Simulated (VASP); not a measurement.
# Y (Fm-3m) in VASP: notebook

The runs below take Y through single point, with PBE.

Everything below comes from runs of VASP 6.6.1. Logs are shortened: lines on timing, memory, paths and dates and some standing lists are left out, and cuts for length are marked.

**1. The cell of the first run**

Symmetry: Fm-3m, No. 225, cubic system. The conventional cell has a = 4.978 Å, b = 4.978 Å, c = 4.978 Å, α = 90.00°, β = 90.00°, γ = 90.00°. Within 4.6 Å of Y (site symmetry m-3m) lie 12 Y at 3.52 Å.

**2. Single point, PBE (volume scaled by 0.95)**

Contents of INCAR:

```
ALGO = Normal
EDIFF = 1E-6
ENCUT = 520
GGA = PE
ISIF = 2
ISMEAR = -1
LASPH = True
LCHARG = True
LELF = True
LREAL = False
LVHAR = True
LWAVE = False
NBANDS = 12
NELM = 60
PREC = Accurate
SIGMA = 0.03
```

Contents of KPOINTS:

```
k-points
0
Gamma
  12 12 12
```

Contents of POSCAR:

```
Y
1.0
    0.0000000000      2.4890004905      2.4890004905
    2.4890004905      0.0000000000      2.4890004905
    2.4890004905      2.4890004905      0.0000000000
Y
1
Direct
    0.0000000000      0.0000000000      0.0000000000
```

Potentials or basis: VASP PAW PBE potentials, release 64 (Y_sv).

The run is started by

```
$ cat potpaw_PBE.64/Y_sv/POTCAR > POTCAR
$ mpirun -np 1 vasp_std > vasp.out
```

OUTCAR:

```text
EDIFF = 1E-6
   ENCUT = 520
   GGA = PE
   ISIF = 2
   ISMEAR = -1
   LASPH = True
   LREAL = False
   NELM = 60
   PREC = Accurate

 ion  position               nearest neighbor table
   1  0.000  0.000  0.000-

  LATTYP: Found a face centered cubic cell.
 ALAT       =     4.9780009810

  Lattice vectors:

 A1 = (   0.0000000000,   2.4890004905,   2.4890004905)
 A2 = (   2.4890004905,   0.0000000000,   2.4890004905)
 A3 = (   2.4890004905,   2.4890004905,   0.0000000000)

Analysis of symmetry for initial positions (statically):
=====================================================================
 Subroutine PRICEL returns:
 Original cell was already a primitive cell.

 Routine SETGRP: Setting up the symmetry group for a
 face centered cubic supercell.

 Subroutine GETGRP returns: Found 48 space group operations
 (whereof 48 operations were pure point group operations)
 out of a pool of 48 trial point group operations.

The static configuration has the point symmetry O_h .

Analysis of symmetry for dynamics (positions and initial velocities):
=====================================================================
 Subroutine PRICEL returns:
 Original cell was already a primitive cell.

 Routine SETGRP: Setting up the symmetry group for a
 face centered cubic supercell.

 Subroutine GETGRP returns: Found 48 space group operations
 (whereof 48 operations were pure point group operations)
 out of a pool of 48 trial point group operations.

The dynamic configuration has the point symmetry O_h .

 Subroutine INISYM returns: Found 48 space group operations
 (whereof 48 operations are pure point group operations),
 and found     1 'primitive' translations

----------------------------------------------------------------------------------------

                                     Primitive cell

  volume of cell :      30.8393

  direct lattice vectors                    reciprocal lattice vectors
     0.000000000  2.489000491  2.489000491    -0.200883850  0.200883850  0.200883850
     2.489000491  0.000000000  2.489000491     0.200883850 -0.200883850  0.200883850
     2.489000491  2.489000491  0.000000000     0.200883850  0.200883850 -0.200883850

  length of vectors
     3.519978250  3.519978250  3.519978250     0.347941034  0.347941034  0.347941034

  position of ions in fractional coordinates (direct lattice)
     0.000000000  0.000000000  0.000000000

  ion indices of the primitive-cell ions
   primitive index   ion index
                 1           1

----------------------------------------------------------------------------------------

 KPOINTS: k-points

Automatic generation of k-mesh.
 Grid dimensions read from file:
 generate k-points for:   12   12   12

 Generating k-lattice:

  Cartesian coordinates                     Fractional coordinates (reciprocal lattice)
    -0.016740321  0.016740321  0.016740321     0.083333333  0.000000000  0.000000000
     0.016740321 -0.016740321  0.016740321     0.000000000  0.083333333  0.000000000
     0.016740321  0.016740321 -0.016740321     0.000000000  0.000000000  0.083333333

  Length of vectors
     0.028995086  0.028995086  0.028995086

  Shift w.r.t. Gamma in fractional coordinates (k-lattice)
     0.000000000  0.000000000  0.000000000

 Subroutine IBZKPT returns following result:
 ===========================================

 Found     72 irreducible k-points:

 Following reciprocal coordinates:
            Coordinates               Weight
  0.000000  0.000000  0.000000      1.000000
  0.083333  0.000000  0.000000      8.000000
  0.166667  0.000000  0.000000      8.000000
  0.250000  0.000000  0.000000      8.000000
  0.333333  0.000000  0.000000      8.000000
  0.416667  0.000000  0.000000      8.000000
[... 16 lines left out ...]
  0.500000  0.166667  0.000000     24.000000
 -0.416667  0.166667  0.000000     24.000000
 [... further k-points ...]
   k-points           NKPTS =     72   k-points in BZ     NKDIM =     72   number of bands    NBANDS=     12
   number of dos      NEDOS =    301   number of ions     NIONS =      1
   total plane-waves  NPLWV =  21952
   dimension x,y,z NGX =    28 NGY =   28 NGZ =   28
   dimension x,y,z NGXF=    56 NGYF=   56 NGZF=   56
   ions per type =               1
   NGX,Y,Z   is equivalent  to a cutoff of  13.22, 13.22, 13.22 a.u.
   NGXF,Y,Z  is equivalent  to a cutoff of  26.45, 26.45, 26.45 a.u.
 SYSTEM =  unknown system
   PREC   = accura    normal or accurate (medium, high low for compatibility)
   ISTART =      0    job   : 0-new  1-cont  2-samecut
   ICHARG =      2    charge: 1-file 2-atom 10-const
   ISPIN  =      1    spin polarized calculation?
   LNONCOLLINEAR =      F non collinear calculations
   LSORBIT =      F    spin-orbit coupling
   LASPH  =      T    aspherical Exc in radial PAW
   ENCUT  =  520.0 eV  38.22 Ry    6.18 a.u.   6.54  6.54  6.54*2*pi/ulx,y,z
   NELM   =     60;   NELMIN=  2; NELMDL= -5     # of ELM steps
   EDIFF  = 0.1E-05   stopping-criterion for ELM
   LREAL  =      F    real-space projection
   EDIFFG = 0.1E-04   stopping-criterion for IOM
   NSW    =      0    number of steps for IOM
   IBRION =     -1    ionic relax: 0-MD 1-quasi-New 2-CG
   NFREE  =      0    steps in history (QN), initial steepest desc. (CG)
   ISIF   =      2    stress and relaxation
   ISYM   =      2    0-nonsym 1-usesym 2-fastsym
   POTIM  = 0.5000    time-step for ionic-motion
   TEBEG  =    0.0;   TEEND  =   0.0 temperature during run
   PSTRESS=    0.0 pullay stress
   NELECT =      11.0000    total number of electrons
   NUPDOWN=      -1.0000    fix difference up-down
   EMIN   =  10.00;   EMAX   =-10.00  energy-range for DOS
   EFERMI =   0.00;   METHOD = LEGACY
   ISMEAR =    -1;   SIGMA  =   0.03  broadening in eV -4-tet -1-fermi 0-gaus
   EFERMI_NEDOS =   21; number of points for ismear=-14 and -15
   IALGO  =     38    algorithm
   IMIX   =      4    mixing-type and parameters
     AMIX     =   0.40;   BMIX     =  1.00
     AMIX_MAG =   1.60;   BMIX_MAG =  1.00
  volume/ion in A,a.u.               =      30.84       208.11
  Fermi-wavevector in a.u.,A,eV,Ry     =   1.161014  2.193998 18.340017  1.347953
  Thomas-Fermi vector in A             =   2.297590
   LORBIT       =      0    0 simple, 1 ext, 2 COOP (PROOUT), +10 PAW based schemes
   GGA     = PE    functional components
   LHFCALC =     F    Hartree Fock is set to
   AEXX    =    0.0000 exact exchange contribution
   IVDW    =     0    specifies the selected vdW correction
   LEPSILON=     F    determine dielectric tensor
   LRPA    =     F    only Hartree local field effects (RPA)
 non-spin polarized calculation
  energy-cutoff  :      520.00
  volume of cell :       30.84
 maximum number of plane-waves:       869
 NGX is ok and might be reduce to    28
   NGX = 13   NGY = 13   NGZ = 13

 number of electron      10.9999999 magnetization

 Free energy of the ion-electron system (eV)
  ---------------------------------------------------
  ext. energy  EPLUGINS =         0.00000000
  ---------------------------------------------------
  free energy    TOTEN  =        -6.39912191 eV

  energy without entropy =       -6.39387085  energy(sigma->0) =       -6.39649638

 E-fermi :   3.3461     XC(G=0):  -9.6694

 val. band max:        3.3019087834   @ k =  -0.3333   0.2500   0.0833
 cond. band min:       3.3473508255   @ k =  -0.3333   0.2500   0.0000
 fundamental gap:      0.0454420421
 Fermi energy:         3.3460768736

 k-point     1 :       0.0000    0.0000    0.0000
  band No.  band energies     occupation
      1     -39.1854      2.00000
      2     -18.8405      2.00000
      3     -18.8405      2.00000
      4     -18.8405      2.00000
      5      -1.4713      2.00000
      6       5.2100      0.00000
      7       5.2100      0.00000
      8       5.2100      0.00000
      9       7.3520      0.00000
     10       7.3520      0.00000
     11      12.4869      0.00000
     12      15.9259      0.00000

 k-point     2 :       0.0833    0.0000    0.0000
  band No.  band energies     occupation
      1     -39.1799      2.00000
      2     -18.8886      2.00000
      3     -18.8464      2.00000
      4     -18.8464      2.00000
      5      -1.2878      2.00000
      6       5.0046      0.00000
      7       5.2953      0.00000
      8       5.2953      0.00000
      9       7.2546      0.00000
     10       7.2546      0.00000
     11      12.9061      0.00000
     12      15.1446      0.00000

 k-point     3 :       0.1667    0.0000    0.0000
  band No.  band energies     occupation
      1     -39.1650      2.00000
      2     -19.0179      2.00000
      3     -18.8627      2.00000
      4     -18.8627      2.00000
      5      -0.7720      2.00000
      6       4.5446      0.00000
      7       5.4647      0.00000
      8       5.4647      0.00000
      9       7.1211      0.00000
     10       7.1211      0.00000
     11      13.5206      0.00000
     12      14.4054      0.00000

 k-point     4 :       0.2500    0.0000    0.0000
  band No.  band energies     occupation
      1     -39.1444      2.00000
      2     -19.1895      2.00000
      3     -18.8847      2.00000
      4     -18.8847      2.00000
      5      -0.0362      2.00000
      6       4.1025      0.00000
      7       5.4720      0.00000
      8       5.4720      0.00000
      9       7.3189      0.00000
     10       7.3189      0.00000
     11      12.6970      0.00000
     12      15.2017      0.00000

 k-point     5 :       0.3333    0.0000    0.0000
  band No.  band energies     occupation
      1     -39.1238      2.00000
      2     -19.3557      2.00000
      3     -18.9066      2.00000
      4     -18.9066      2.00000
      5       0.7057      2.00000
      6       3.8958      0.00000
      7       5.2823      0.00000
      8       5.2823      0.00000
      9       7.9185      0.00000
     10       7.9185      0.00000
     11      11.9817      0.00000
     12      14.4329      0.00000

 k-point     6 :       0.4167    0.0000    0.0000
  band No.  band energies     occupation
      1     -39.1086      2.00000
      2     -19.4743      2.00000
      3     -18.9225      2.00000
      4     -18.9225      2.00000
      5       1.1829      2.00000
      6       4.0060      0.00000
      7       5.0979      0.00000
      8       5.0979      0.00000
      9       8.5925      0.00000
     10       8.5925      0.00000
     11      11.6341      0.00000
     12      12.9837      0.00000

 k-point     7 :       0.5000    0.0000    0.0000
  band No.  band energies     occupation
      1     -39.1031      2.00000
      2     -19.5171      2.00000
      3     -18.9283      2.00000
      4     -18.9283      2.00000
      5       1.3218      2.00000
      6       4.1414      0.00000
      7       5.0275      0.00000
      8       5.0275      0.00000
      9       8.9058      0.00000
     10       8.9058      0.00000
     11      11.6543      0.00000
     12      12.2389      0.00000

 k-point     8 :       0.0833    0.0833    0.0000
  band No.  band energies     occupation
      1     -39.1781      2.00000
      2     -18.8877      2.00000
      3     -18.8569      2.00000
      4     -18.8569      2.00000
      5      -1.2267      2.00000
      6       4.9059      0.00000
      7       5.3494      0.00000
      8       5.3494      0.00000
      9       6.9869      0.00000
     10       7.4384      0.00000
     11      13.0537      0.00000
     12      15.4507      0.00000
[... 166 lines left out ...]
 k-point    20 :       0.2500    0.1667    0.0000
  band No.  band energies     occupation
      1     -39.1427      2.00000
      2     -19.1226      2.00000
      3     -18.9293      2.00000
      4     -18.9255      2.00000
      5       0.0123      2.00000
      6       3.8492      0.00000
      7       5.4148      0.00000
      8       5.9991      0.00000
      9       6.3602      0.00000
     10       7.8840      0.00000
     11      14.5424      0.00000
     12      15.5510      0.00000

 k-point    21 :       0.3333    0.1667    0.0000
  band No.  band energies     occupation
      1     -39.1240      2.00000
      2     -19.2597      2.00000
      3     -18.9565      2.00000
      4     -18.9533      2.00000
      5       0.7341      2.00000
      6       3.5672      0.00126
      7       4.8756      0.00000
      8       6.0014      0.00000
      9       7.1272      0.00000
     10       8.3127      0.00000
     11      13.5219      0.00000
     12      15.4750      0.00000

 k-point    22 :       0.4167    0.1667    0.0000
  band No.  band energies     occupation
      1     -39.1070      2.00000
      2     -19.3783      2.00000
      3     -18.9948      2.00000
      4     -18.9670      2.00000
      5       1.4224      2.00000
      6       3.4500      0.06062
      7       4.5523      0.00000
      8       5.8256      0.00000
      9       8.0852      0.00000
     10       8.8307      0.00000
     11      12.3242      0.00000
     12      14.3549      0.00000

 k-point    23 :       0.5000    0.1667    0.0000
  band No.  band energies     occupation
      1     -39.0964      2.00000
      2     -19.4483      2.00000
      3     -19.0306      2.00000
      4     -18.9669      2.00000
      5       1.8432      2.00000
      6       3.4537      0.05382
      7       4.5296      0.00000
      8       5.6471      0.00000
      9       8.9690      0.00000
     10       9.0302      0.00000
     11      11.2925      0.00000
     12      13.8430      0.00000

 k-point    24 :      -0.4167    0.1667    0.0000
  band No.  band energies     occupation
      1     -39.0950      2.00000
      2     -19.4541      2.00000
      3     -19.0530      2.00000
      4     -18.9529      2.00000
      5       1.9300      2.00000
      6       3.5332      0.00391
      7       4.5100      0.00000
      8       5.5688      0.00000
      9       8.4787      0.00000
     10       9.5408      0.00000
     11      11.2651      0.00000
     12      13.8418      0.00000

 [... further k-points ...]
[... 5 lines left out ...]
  --------------------------------------------------------------------------------------
  -------------------------------------------------------------------------------------
  Total        0.3889611      0.3889611      0.3889611      0.0000000      0.0000000      0.0000000
  in kB       20.2074637     20.2074637     20.2074637      0.0000000      0.0000000      0.0000000
  external PRESSURE =      20.2074637 kB  Pullay stress =       0.0000000 kB

 VOLUME and BASIS-vectors are now :
 -----------------------------------------------------------------------------
  energy-cutoff  :      520.00
  volume of cell :       30.84
      direct lattice vectors                 reciprocal lattice vectors
     0.000000000  2.489000491  2.489000491    -0.200883850  0.200883850  0.200883850
     2.489000491  0.000000000  2.489000491     0.200883850 -0.200883850  0.200883850
     2.489000491  2.489000491  0.000000000     0.200883850  0.200883850 -0.200883850

 POSITION                                       TOTAL-FORCE (eV/Angst)
 -----------------------------------------------------------------------------------
      0.00000      0.00000      0.00000         0.000000      0.000000      0.000000
 -----------------------------------------------------------------------------------
    total drift:                                0.000000     -0.000000     -0.000000

  FREE ENERGIE OF THE ION-ELECTRON SYSTEM (eV)
  ---------------------------------------------------
  free  energy   TOTEN  =        -6.3991219071 eV

  energy  without entropy=       -6.3938708479  energy(sigma->0) =       -6.39649638
```

Run time: 25 s. Hardware: 1 thread of Intel Xeon Platinum 8259CL at 2.50GHz (Skylake/Cascade Lake), shared host; peak memory 0.19 GiB.

Results:

| Property | Result |
| --- | --- |
| Free energy | -6.3991 eV |
| Pressure | 2.0 GPa |

Levels at points of the mesh, in eV from the Fermi level:
```tsv
k point	band 2	band 3	band 4	band 5	band 6	band 7	band 8	band 9
(0.00, 0.00, 0.00)	-22.19	-22.19	-22.19	-4.82	1.86	1.86	1.86	4.01
(0.50, 0.00, 0.00)	-22.86	-22.27	-22.27	-2.02	0.80	1.68	1.68	5.56
(0.50, 0.50, 0.00)	-22.82	-22.43	-22.43	-1.85	-0.95	2.34	5.58	6.01
```

Caveat: the cell differs from its parent crystal (volume scaled by 0.95).

**3. Single point, PBE**

This run uses another cell than the first one, of 32.46 Å³/atom, 1.053 times its volume.

Contents of INCAR:

```
SYSTEM = Y
ALGO = Normal ; EDIFF = 1E-6
ENCUT = 520 ; GGA = PE
ISIF = 2 ; ISMEAR = -1
LASPH = .TRUE. ; LCHARG = .FALSE.
LREAL = .FALSE. ; LWAVE = .FALSE.
NBANDS = 12 ; NELM = 80
PREC = Accurate ; SIGMA = 0.03
```

Contents of KPOINTS:

```
k-points
0
G
  12 12 12
  0 0 0
```

Contents of POSCAR:

```
Y
1.0
    0.0000000000      2.5319227269      2.5319227269
    2.5319227269      0.0000000000      2.5319227269
    2.5319227269      2.5319227269      0.0000000000
Y
1
Direct
    0.0000000000      0.0000000000      0.0000000000
```

Potentials or basis: VASP PAW PBE potentials, release 64 (Y_sv).

The run is started by

```
$ cat potpaw_PBE.64/Y_sv/POTCAR > POTCAR
$ mpirun -np 1 vasp_std > vasp.out
```

Run time: 23 s. Hardware: 1 thread of Intel Xeon Platinum 8259CL at 2.50GHz (Skylake/Cascade Lake), shared host; peak memory 0.19 GiB.

Results (log left out):

- Free energy: -6.4084 eV
- Pressure: -0.2 GPa

Levels at points of the mesh, in eV from the Fermi level:
```csv
k point,band 3,band 4,band 5,band 6,band 7,band 8
"(0.00, 0.00, 0.00)",-22.36,-22.36,-4.75,1.80,1.80,1.80
"(0.50, 0.00, 0.00)",-22.44,-22.44,-1.97,0.63,1.63,1.63
"(0.50, 0.50, 0.00)",-22.57,-22.57,-1.74,-0.87,2.10,5.28
```

**4. Single point, PBE (volume scaled by 0.975)**

Contents of INCAR:

```
SYSTEM = Y
ALGO = Normal
EDIFF = 1E-6
ENCUT = 520
GGA = PE
ISIF = 2
ISMEAR = -1
LASPH = .True.
LCHARG = .False.
LREAL = .False.
LWAVE = .False.
NBANDS = 12
NELM = 60
PREC = Accurate
SIGMA = 0.03
```

Contents of KPOINTS:

```
k-points
0
Gamma
  12 12 12
  0 0 0
```

Contents of POSCAR:

```
Y
1.0
    0.0000000000      2.5106450594      2.5106450594
    2.5106450594      0.0000000000      2.5106450594
    2.5106450594      2.5106450594      0.0000000000
Y
1
Direct
    0.0000000000      0.0000000000      0.0000000000
```

The run is started by

```
$ cat potpaw_PBE.64/Y_sv/POTCAR > POTCAR
$ mpirun -np 1 vasp_std > vasp.out
```

It took 24 s on 1 thread of Intel Xeon Platinum 8259CL at 2.50GHz (Skylake/Cascade Lake), shared host; peak memory 0.19 GiB.

It converged, with:

```
Free energy : -6.4065 eV
Pressure    : 0.9 GPa
```

Levels at points of the mesh, in eV from the Fermi level:
| k point | band 1 | band 2 | band 3 | band 4 | band 5 | band 6 | band 7 | band 8 | band 9 | band 10 |
| --- | --- | --- | --- | --- | --- | --- | --- | --- | --- | --- |
| (0.00, 0.00, 0.00) | -42.60 | -22.28 | -22.28 | -22.28 | -4.79 | 1.83 | 1.83 | 1.83 | 3.91 | 3.91 |
| (0.50, 0.00, 0.00) | -42.53 | -22.90 | -22.36 | -22.36 | -2.00 | 0.71 | 1.66 | 1.66 | 5.41 | 5.41 |
| (0.50, 0.50, 0.00) | -42.50 | -22.86 | -22.50 | -22.50 | -1.80 | -0.91 | 2.21 | 5.42 | 5.84 | 5.84 |

Caveat: the cell differs from its parent crystal (volume scaled by 0.975).

(Continued in part 2 of 2.)
